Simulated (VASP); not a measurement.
# Ni3O4 (Amm2) in VASP: a series of runs

The runs below take Ni3O4 through single point, with PBEsol.

Program: VASP 6.6.1. These are calculated values, not measurements. Logs are shortened: lines on timing, memory, paths and dates and some standing lists are left out, and cuts for length are marked.

## Step 1: The cell of the first run

It takes space group Amm2 (No. 38, orthorhombic). The conventional cell has a = 2.847 Å, b = 7.848 Å, c = 5.848 Å, α = 90.00°, β = 90.00°, γ = 90.00°. Ni (site symmetry m) has 6 O at 1.97 to 2.04 Å within 2.6 Å. Ni (site symmetry mm2) has 6 O at 1.84 to 1.93 Å within 2.4 Å. O (site symmetry mm2) has 4 Ni at 1.93 to 1.97 Å and 5 O at 2.48 to 2.67 Å within 2.7 Å. O (site symmetry mm2) has 4 Ni at 1.84 to 1.98 Å and 1 O at 2.48 Å within 2.5 Å. O (site symmetry m) has 5 Ni at 1.86 to 2.04 Å within 2.5 Å.

## Step 2: Single point, PBEsol (atoms displaced along a vibrational mode)

INCAR reads:

```
ALGO     = Normal         # electronic algorithm
EDIFF    = 1E-6           # SCF threshold, eV
ENCUT    = 520            # plane-wave cutoff, eV
GGA      = PS             # functional
ISIF     = 2              # what is computed and relaxed
ISMEAR   = 0              # smearing method
LASPH    = True           # aspherical terms in the spheres
LCHARG   = False          # write CHGCAR
LREAL    = False          # projectors in reciprocal space
LWAVE    = False          # write WAVECAR
NBANDS   = 36             # bands
NELM     = 60             # most SCF steps
PREC     = Accurate       # precision mode
SIGMA    = 0.15           # smearing width, eV
```

KPOINTS reads:

```
k-points
0
Gamma
  8 8 14
```

POSCAR reads:

```
Ni3O4
1.0
    2.9242323582     -3.9238236797      0.0000000000
    2.9242323582      3.9238236797      0.0000000000
    0.0000000000      0.0000000000      2.8472645958
Ni O
3 4
Direct
    0.4997594836      0.0002577860      0.5000000000
    0.0002577860      0.4997594836      0.5000000000
    0.0041053120      0.0041053120      0.0000000000
    0.7801945556      0.7801945556      0.5000000000
    0.2044167904      0.2044167904      0.5000000000
    0.2372967913      0.7629678967      0.0000000000
    0.7629678967      0.2372967913      0.0000000000
```

Potentials or basis: VASP PAW PBE potentials, release 64 (Ni, O).

Launch:

```
$ cat potpaw_PBE.64/Ni/POTCAR potpaw_PBE.64/O/POTCAR > POTCAR
$ mpirun -np 1 vasp_std > vasp.out
```

OUTCAR:

```text
EDIFF = 1E-6
   ENCUT = 520
   GGA = PS
   ISIF = 2
   ISMEAR = 0
   LASPH = True
   LREAL = False
   NELM = 60
   PREC = Accurate

 ion  position               nearest neighbor table
   1  0.500  0.000  0.500-   4 1.97   5 1.98   6 2.04   6 2.04   7 2.04   7 2.04   3 2.82   3 2.82
                             3 2.84   3 2.84   2 2.92   2 2.92
   2  0.000  0.500  0.500-   4 1.97   5 1.98   7 2.04   7 2.04   6 2.04   6 2.04   3 2.82   3 2.82
                             3 2.84   3 2.84   1 2.92   1 2.92
   3  0.004  0.004  0.000-   5 1.84   5 1.84   7 1.86   6 1.86   4 1.93   4 1.93   1 2.82   2 2.82
                             1 2.82   2 2.82   2 2.84   2 2.84   1 2.84   1 2.84
   4  0.780  0.780  0.500-   3 1.93   3 1.93   1 1.97   2 1.97
   5  0.204  0.204  0.500-   3 1.84   3 1.84   1 1.98   2 1.98
   6  0.237  0.763  0.000-   3 1.86   1 2.04   1 2.04   2 2.04   2 2.04
   7  0.763  0.237  0.000-   3 1.86   2 2.04   2 2.04   1 2.04   1 2.04

  LATTYP: Found a base centered orthorhombic cell.
 ALAT       =     5.8484647164
 B/A-ratio  =     1.3418303332
 C/A-ratio  =     0.4868396637

  Lattice vectors:

 A1 = (   2.9242323582,  -3.9238236797,   0.0000000000)
 A2 = (   2.9242323582,   3.9238236797,   0.0000000000)
 A3 = (   0.0000000000,   0.0000000000,   2.8472645958)

Analysis of symmetry for initial positions (statically):
=====================================================================
 Subroutine PRICEL returns:
 Original cell was already a primitive cell.

 Routine SETGRP: Setting up the symmetry group for a
 base centered orthorhombic supercell.

 Subroutine GETGRP returns: Found  4 space group operations
 (whereof  4 operations were pure point group operations)
 out of a pool of  8 trial point group operations.

The static configuration has the point symmetry C_2v.

Analysis of symmetry for dynamics (positions and initial velocities):
=====================================================================
 Subroutine PRICEL returns:
 Original cell was already a primitive cell.

 Routine SETGRP: Setting up the symmetry group for a
 base centered orthorhombic supercell.

 Subroutine GETGRP returns: Found  4 space group operations
 (whereof  4 operations were pure point group operations)
 out of a pool of  8 trial point group operations.

The dynamic configuration has the point symmetry C_2v.

 Subroutine INISYM returns: Found  4 space group operations
 (whereof  4 operations are pure point group operations),
 and found     1 'primitive' translations

[... 111 lines left out ...]
   ISYM   =      2    0-nonsym 1-usesym 2-fastsym
   POTIM  = 0.5000    time-step for ionic-motion
   TEBEG  =    0.0;   TEEND  =   0.0 temperature during run
   PSTRESS=    0.0 pullay stress
   NELECT =      54.0000    total number of electrons
   NUPDOWN=      -1.0000    fix difference up-down
   EMIN   =  10.00;   EMAX   =-10.00  energy-range for DOS
   EFERMI =   0.00;   METHOD = LEGACY
   ISMEAR =     0;   SIGMA  =   0.15  broadening in eV -4-tet -1-fermi 0-gaus
   EFERMI_NEDOS =   21; number of points for ismear=-14 and -15
   IALGO  =     38    algorithm
   IMIX   =      4    mixing-type and parameters
     AMIX     =   0.40;   BMIX     =  1.00
     AMIX_MAG =   1.60;   BMIX_MAG =  1.00
  volume/ion in A,a.u.               =       9.33        62.99
  Fermi-wavevector in a.u.,A,eV,Ry     =   1.536313  2.903210 32.113252  2.360257
  Thomas-Fermi vector in A             =   2.642979
   LORBIT       =      0    0 simple, 1 ext, 2 COOP (PROOUT), +10 PAW based schemes
   GGA     = PS    functional components
   LHFCALC =     F    Hartree Fock is set to
   AEXX    =    0.0000 exact exchange contribution
   IVDW    =     0    specifies the selected vdW correction
   LEPSILON=     F    determine dielectric tensor
   LRPA    =     F    only Hartree local field effects (RPA)
 non-spin polarized calculation
 Gauss-broadening in eV      SIGMA  =   0.15
  energy-cutoff  :      520.00
  volume of cell :       65.34
 maximum number of plane-waves:      1781
   NGX = 19   NGY = 19   NGZ = 11

 number of electron      54.0000029 magnetization

 Free energy of the ion-electron system (eV)
  ---------------------------------------------------
  ext. energy  EPLUGINS =         0.00000000
  ---------------------------------------------------
  free energy    TOTEN  =       -44.19832307 eV

  energy without entropy =      -44.14453680  energy(sigma->0) =      -44.17142993

 E-fermi :   6.4426     XC(G=0): -12.2447

 val. band max:        6.4396826374   @ k =   0.3750  -0.0000   0.5000
 cond. band min:       6.4528091062   @ k =  -0.3750   0.3750   0.1429
 fundamental gap:      0.0131264688
 Fermi energy:         6.4426025846

 k-point     1 :       0.0000    0.0000    0.0000
  band No.  band energies     occupation
      1     -14.4948      2.00000
      2     -12.7336      2.00000
      3     -12.6439      2.00000
      4     -12.2965      2.00000
      5      -2.2127      2.00000
      6      -1.3422      2.00000
[... 925 lines left out ...]
     35      16.2697      0.00000
     36      17.5865      0.00000

 [... further k-points ...]

------------------------ aborting loop because EDIFF is reached ----------------------------------------

  FORCE on cell =-STRESS in cart. coord.  units (eV):
  Direction    XX          YY          ZZ          XY          YZ          ZX
  --------------------------------------------------------------------------------------
  -------------------------------------------------------------------------------------
  Total        0.1552866      0.1066880      0.4566233      0.0000000      0.0000000      0.0000000
  in kB        3.8077236      2.6160558     11.1966863      0.0000000      0.0000000      0.0000000
  external PRESSURE =       5.8734886 kB  Pullay stress =       0.0000000 kB

 VOLUME and BASIS-vectors are now :
 -----------------------------------------------------------------------------
  energy-cutoff  :      520.00
  volume of cell :       65.34
      direct lattice vectors                 reciprocal lattice vectors
     2.924232358 -3.923823680  0.000000000     0.170985045 -0.127426725  0.000000000
     2.924232358  3.923823680  0.000000000     0.170985045  0.127426725  0.000000000
     0.000000000  0.000000000  2.847264596     0.000000000  0.000000000  0.351214285

 POSITION                                       TOTAL-FORCE (eV/Angst)
 -----------------------------------------------------------------------------------
      1.46217     -1.95996      1.42363        -0.001988     -0.141184      0.000000
      1.46217      1.95996      1.42363        -0.001988      0.141184      0.000000
      0.02401      0.00000      0.00000        -1.735070      0.000000      0.000000
      4.56294      0.00000      1.42363         0.745649      0.000000      0.000000
      1.19552      0.00000      1.42363         1.027903      0.000000      0.000000
      2.92501      2.06264      0.00000        -0.017254     -0.057319      0.000000
      2.92501     -2.06264      0.00000        -0.017254      0.057319      0.000000
 -----------------------------------------------------------------------------------
    total drift:                               -0.000197     -0.000000      0.000000

  FREE ENERGIE OF THE ION-ELECTRON SYSTEM (eV)
  ---------------------------------------------------
  free  energy   TOTEN  =       -44.1983230656 eV

  energy  without entropy=      -44.1445367992  energy(sigma->0) =      -44.17142993
```

OSZICAR:

```text
N       E                     dE             d eps       ncg     rms          rms(c)
DAV:   1     0.556079741369E+03    0.55608E+03   -0.25773E+04 12184   0.193E+03
DAV:   2     0.237680882311E+02   -0.53231E+03   -0.49890E+03 12660   0.453E+02
DAV:   3    -0.524292267596E+02   -0.76197E+02   -0.73606E+02 13320   0.187E+02
[... 18 lines left out ...]
DAV:  22    -0.441983832386E+02   -0.35200E-04   -0.42920E-05 16480   0.864E-02    0.115E-01
DAV:  23    -0.441983335003E+02    0.49738E-04   -0.89760E-05 17888   0.133E-01    0.369E-02
DAV:  24    -0.441983240470E+02    0.94533E-05   -0.14527E-05 15472   0.527E-02    0.123E-02
DAV:  25    -0.441983239179E+02    0.12912E-06   -0.15106E-05 14552   0.439E-02    0.170E-02
DAV:  26    -0.441983230656E+02    0.85224E-06   -0.42266E-06  8048   0.257E-02
   1 F= -.44198323E+02 E0= -.44171430E+02  d E =-.537863E-01
```

Wall time 3.8 min (1 thread of Intel Xeon 6975P-C (Granite Rapids), shared host); peak memory 0.39 GiB.

What came out:

```yaml
Free_energy: -44.1983 eV
Pressure: 0.6 GPa
Largest_force: 1.735 eV/Å
Band_gap_on_the_k_mesh: zero (bands 27 and 28 overlap by 0.32 eV)
```

Forces in eV/Å, atoms in the order of the input:
```
Ni  -0.002 -0.141  0.000
Ni  -0.002  0.141  0.000
Ni  -1.735  0.000  0.000
O    0.746  0.000  0.000
O    1.028  0.000  0.000
O   -0.017 -0.057  0.000
O   -0.017  0.057  0.000
```

Stress tensor (GPa, compression positive):
```
0.38 0.00 0.00
0.00 0.26 0.00
0.00 0.00 1.12
```

Levels at points of the mesh, in eV from the Fermi level:
| k point | band 24 | band 25 | band 26 | band 27 | band 28 | band 29 | band 30 | band 31 |
| --- | --- | --- | --- | --- | --- | --- | --- | --- |
| (0.00, 0.00, 0.00) | -1.37 | -1.09 | -1.01 | -0.75 | 0.74 | 1.05 | 1.38 | 1.70 |
| (0.50, 0.00, 0.00) | -1.04 | -0.96 | 0.09 | 0.10 | 0.19 | 0.19 | 0.75 | 0.89 |
| (0.50, 0.50, 0.00) | -1.01 | -0.98 | -0.76 | -0.32 | -0.10 | -0.10 | 0.72 | 1.28 |
| (0.00, 0.00, 0.50) | -1.01 | -0.85 | -0.57 | -0.24 | 0.09 | 0.19 | 0.28 | 1.37 |
| (0.50, 0.00, 0.50) | -0.84 | -0.81 | 0.09 | 0.12 | 0.16 | 0.23 | 0.58 | 0.58 |
| (0.50, 0.50, 0.50) | -1.00 | -0.84 | -0.84 | -0.69 | 0.62 | 0.78 | 1.47 | 1.69 |

Caveat: the cell differs from its parent crystal (atoms displaced along a vibrational mode); the PAW data sets were made with another functional, which shifts forces and pressure a little; the run has no spin polarisation; semilocal functionals often make such compounds metallic where correlation or magnetic order opens a gap, which also shifts bond lengths. Spin polarisation is off, so any magnetic state and its effect on volume and gap are missing.

(Continued in part 2 of 2.)
